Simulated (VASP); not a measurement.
# BaTe (C2/c) in VASP: single point with PBE

Aim: the single point of BaTe with PBE.

All numbers are computed with VASP 6.6.1; they aren't measurements. Logs are shortened: lines on timing, memory, paths and dates and some standing lists are left out, and cuts for length are marked.

### Step 1. The cell of the first run

The structure is monoclinic, space group C2/c (No. 15). The conventional cell has a = 4.849 Å, b = 8.398 Å, c = 8.601 Å, α = 90.00°, β = 91.72°, γ = 90.00°. Ba (site symmetry 2) has 6 Te at 3.49 to 3.57 Å within 4.6 Å. Te (site symmetry -1) has 6 Ba at 3.49 to 3.57 Å and 2 Te at 4.30 Å within 4.6 Å.

### Step 2. Single point, PBE

Input file INCAR:

```
SYSTEM = BaTe
ALGO = Normal
EDIFF = 1E-7
ENCUT = 520
GGA = PE
ISIF = 2
ISMEAR = 0
LASPH = .True.
LCHARG = .False.
LREAL = .False.
LWAVE = .False.
NBANDS = 24
NELM = 80
PREC = Accurate
SIGMA = 0.05
```

Input file KPOINTS:

```
k-points
0
Gamma
  8 8 6
  0 0 0
```

Input file POSCAR:

```
BaTe
1.0
    4.8488408938      0.0000000000      0.0727326134
   -2.4244204469      4.1992193930     -0.0363663067
    0.1290026440      0.0000000000      8.6001762635
Ba Te
2 2
Direct
    0.3333333333      0.6666666667      0.2500000000
    0.6666666667      0.3333333333      0.7500000000
    0.0000000000      0.0000000000      0.0000000000
    0.0000000000      0.0000000000      0.5000000000
```

Potentials or basis: VASP PAW PBE potentials, release 64 (Ba_sv, Te).

The run is started by

```
> cat potpaw_PBE.64/Ba_sv/POTCAR potpaw_PBE.64/Te/POTCAR > POTCAR
> mpirun -np 1 vasp_std > vasp.out
```

OUTCAR:

```text
SYSTEM = BaTe
   EDIFF = 1E-7
   ENCUT = 520
   GGA = PE
   ISIF = 2
   ISMEAR = 0
   LASPH = .True.
   LREAL = .False.
   NELM = 80
   PREC = Accurate

 ion  position               nearest neighbor table
   1  0.333  0.667  0.250-   4 3.49   3 3.49   3 3.53   4 3.53   3 3.57   4 3.57
   2  0.667  0.333  0.750-   4 3.49   3 3.49   3 3.53   4 3.53   3 3.57   4 3.57
   3  0.000  0.000  0.000-   2 3.49   1 3.49   2 3.53   1 3.53   1 3.57   2 3.57
   4  0.000  0.000  0.500-   1 3.49   2 3.49   1 3.53   2 3.53   2 3.57   1 3.57

  LATTYP: Found a base centered monoclinic cell.
 ALAT       =     4.8493863577
 B/A-ratio  =     1.7318559848
 C/A-ratio  =     1.7736561071
 COS(beta)  =    -0.0299932515

  Lattice vectors:

 A1 = (  -2.4244204469,   4.1992193930,  -0.0363663067)
 A2 = (  -2.4244204469,  -4.1992193930,  -0.0363663067)
 A3 = (   0.1290026440,   0.0000000000,   8.6001762635)

Analysis of symmetry for initial positions (statically):
=====================================================================
 Subroutine PRICEL returns:
 Original cell was already a primitive cell.

 Routine SETGRP: Setting up the symmetry group for a
 base centered monoclinic supercell.

 Subroutine GETGRP returns: Found  4 space group operations
 (whereof  2 operations were pure point group operations)
 out of a pool of  4 trial point group operations.

The static configuration has the point symmetry S_2 .
 The point group associated with its full space group is C_2h.

Analysis of symmetry for dynamics (positions and initial velocities):
=====================================================================
 Subroutine PRICEL returns:
 Original cell was already a primitive cell.

 Routine SETGRP: Setting up the symmetry group for a
 base centered monoclinic supercell.

 Subroutine GETGRP returns: Found  4 space group operations
 (whereof  2 operations were pure point group operations)
 out of a pool of  4 trial point group operations.

The dynamic configuration has the point symmetry S_2 .
 The point group associated with its full space group is C_2h.

 Subroutine INISYM returns: Found  4 space group operations
 (whereof  2 operations are pure point group operations),
 and found     1 'primitive' translations

----------------------------------------------------------------------------------------

                                     Primitive cell

  volume of cell :     175.0718

[... 91 lines left out ...]
   NELM   =     80;   NELMIN=  2; NELMDL= -5     # of ELM steps
   EDIFF  = 0.1E-06   stopping-criterion for ELM
   LREAL  =      F    real-space projection
   EDIFFG = 0.1E-05   stopping-criterion for IOM
   NSW    =      0    number of steps for IOM
   IBRION =     -1    ionic relax: 0-MD 1-quasi-New 2-CG
   NFREE  =      0    steps in history (QN), initial steepest desc. (CG)
   ISIF   =      2    stress and relaxation
   ISYM   =      2    0-nonsym 1-usesym 2-fastsym
   POTIM  = 0.5000    time-step for ionic-motion
   TEBEG  =    0.0;   TEEND  =   0.0 temperature during run
   PSTRESS=    0.0 pullay stress
   NELECT =      32.0000    total number of electrons
   NUPDOWN=      -1.0000    fix difference up-down
   EMIN   =  10.00;   EMAX   =-10.00  energy-range for DOS
   EFERMI =   0.00;   METHOD = LEGACY
   ISMEAR =     0;   SIGMA  =   0.05  broadening in eV -4-tet -1-fermi 0-gaus
   EFERMI_NEDOS =   21; number of points for ismear=-14 and -15
   IALGO  =     38    algorithm
   IMIX   =      4    mixing-type and parameters
     AMIX     =   0.40;   BMIX     =  1.00
     AMIX_MAG =   1.60;   BMIX_MAG =  1.00
  volume/ion in A,a.u.               =      43.77       295.36
  Fermi-wavevector in a.u.,A,eV,Ry     =   0.929079  1.755705 11.744390  0.863188
  Thomas-Fermi vector in A             =   2.055324
   LORBIT       =      0    0 simple, 1 ext, 2 COOP (PROOUT), +10 PAW based schemes
   GGA     = PE    functional components
   LHFCALC =     F    Hartree Fock is set to
   AEXX    =    0.0000 exact exchange contribution
   IVDW    =     0    specifies the selected vdW correction
   LEPSILON=     F    determine dielectric tensor
   LRPA    =     F    only Hartree local field effects (RPA)
 non-spin polarized calculation
 Gauss-broadening in eV      SIGMA  =   0.05
  energy-cutoff  :      520.00
  volume of cell :      175.07
 maximum number of plane-waves:      4746
   NGX = 17   NGY = 17   NGZ = 31

 number of electron      32.0000000 magnetization

 Free energy of the ion-electron system (eV)
  ---------------------------------------------------
  ext. energy  EPLUGINS =         0.00000000
  ---------------------------------------------------
  free energy    TOTEN  =       -16.97558583 eV

  energy without entropy =      -16.97558583  energy(sigma->0) =      -16.97558583

 E-fermi :   2.8271     XC(G=0):  -8.1355

 val. band max:        2.6101017011   @ k =   0.0000   0.0000   0.0000
 cond. band min:       3.9155512470   @ k =   0.5000  -0.0000  -0.0000
 fundamental gap:      1.3054495459
 Fermi energy:         2.8271487653

 k-point     1 :       0.0000    0.0000    0.0000
  band No.  band energies     occupation
      1     -24.9334      2.00000
      2     -24.9250      2.00000
      3     -10.4146      2.00000
      4     -10.0908      2.00000
      5     -10.0906      2.00000
      6     -10.0867      2.00000
[... 637 lines left out ...]
     23       6.9232      0.00000
     24       7.2227      0.00000

 [... further k-points ...]

------------------------ aborting loop because EDIFF is reached ----------------------------------------

  FORCE on cell =-STRESS in cart. coord.  units (eV):
  Direction    XX          YY          ZZ          XY          YZ          ZX
  --------------------------------------------------------------------------------------
  -------------------------------------------------------------------------------------
  Total        0.4012887      0.3732905      0.4682086      0.0000000      0.0000000     -0.5821915
  in kB        3.6724121      3.4161854      4.2848327      0.0000000      0.0000000     -5.3279522
  external PRESSURE =       3.7911434 kB  Pullay stress =       0.0000000 kB

 VOLUME and BASIS-vectors are now :
 -----------------------------------------------------------------------------
  energy-cutoff  :      520.00
  volume of cell :      175.07
      direct lattice vectors                 reciprocal lattice vectors
     4.848840894  0.000000000  0.072732613     0.206281269  0.119069749 -0.003094219
    -2.424420447  4.199219393 -0.036366307     0.000000000  0.238139498  0.000000000
     0.129002644  0.000000000  8.600176263    -0.001744543  0.000000000  0.116302855

 POSITION                                       TOTAL-FORCE (eV/Angst)
 -----------------------------------------------------------------------------------
      0.03225      2.79948      2.15004        -0.000000     -0.008830     -0.000000
      2.52117      1.39974      6.48650         0.000000      0.008830      0.000000
      0.00000      0.00000      0.00000        -0.000000      0.000000      0.000000
      0.06450      0.00000      4.30009        -0.000000      0.000000      0.000000
 -----------------------------------------------------------------------------------
    total drift:                                0.000000     -0.000000      0.000000

  FREE ENERGIE OF THE ION-ELECTRON SYSTEM (eV)
  ---------------------------------------------------
  free  energy   TOTEN  =       -16.9755858281 eV

  energy  without entropy=      -16.9755858281  energy(sigma->0) =      -16.97558583
```

OSZICAR:

```text
N       E                     dE             d eps       ncg     rms          rms(c)
DAV:   1     0.204006842311E+03    0.20401E+03   -0.12312E+04  5472   0.108E+03
DAV:   2    -0.181433987423E+01   -0.20582E+03   -0.19500E+03  7480   0.205E+02
DAV:   3    -0.167156682819E+02   -0.14901E+02   -0.14795E+02  7440   0.598E+01
DAV:   4    -0.173056575004E+02   -0.58999E+00   -0.58948E+00  8736   0.101E+01
DAV:   5    -0.173113756268E+02   -0.57181E-02   -0.57176E-02  6968   0.109E+00    0.519E+00
DAV:   6    -0.169843259267E+02    0.32705E+00   -0.52055E-01  6976   0.248E+00    0.352E+00
DAV:   7    -0.169631710766E+02    0.21155E-01   -0.47173E-01  7704   0.270E+00    0.105E+00
DAV:   8    -0.169702656632E+02   -0.70946E-02   -0.59193E-02  6552   0.997E-01    0.242E-01
DAV:   9    -0.169734692870E+02   -0.32036E-02   -0.49323E-03  7144   0.364E-01    0.117E-01
DAV:  10    -0.169746514759E+02   -0.11822E-02   -0.56547E-04  6624   0.105E-01    0.585E-02
DAV:  11    -0.169755621778E+02   -0.91070E-03   -0.12328E-03  6248   0.160E-01    0.175E-02
DAV:  12    -0.169755778368E+02   -0.15659E-04   -0.34454E-05  8456   0.224E-02    0.127E-02
DAV:  13    -0.169755842862E+02   -0.64494E-05   -0.12321E-05  6568   0.139E-02    0.264E-03
DAV:  14    -0.169755853664E+02   -0.10803E-05   -0.13610E-06  7024   0.549E-03    0.278E-03
DAV:  15    -0.169755857848E+02   -0.41836E-06   -0.19784E-07  5960   0.198E-03    0.110E-03
DAV:  16    -0.169755858281E+02   -0.43331E-07   -0.16071E-08  5216   0.644E-04
   1 F= -.16975586E+02 E0= -.16975586E+02  d E =-.481192E-12
```

stdout:

```text
POSCAR found type information on POSCAR BaTe
 POSCAR found :  2 types and       4 ions
 scaLAPACK will be used
 LDA part: xc-table for (Slater+PW92), standard interpolation
 POSCAR, INCAR and KPOINTS ok, starting setup
 FFT: planning ... GRIDC
 FFT: planning ... GRID_SOFT
 FFT: planning ... GRID
 WAVECAR not read
 entering main loop
```

Run time: 7.4 min. Hardware: 1 thread of AMD EPYC 7R43 (Zen 3), shared host; peak memory 0.52 GiB.

What came out:

* Free energy: -16.9756 eV
* Pressure: 0.4 GPa
* Largest force: 0.009 eV/Å
* Band gap on the k mesh: 1.31 eV (least direct gap 1.63 eV)

Forces in eV/Å, atoms in the order of the input:
```
Ba   0.000 -0.009  0.000
Ba   0.000  0.009  0.000
Te   0.000  0.000  0.000
Te   0.000  0.000  0.000
```

Caveat: spin-orbit coupling is left out, which moves the levels of the heavy elements. A k mesh can miss the band edges.
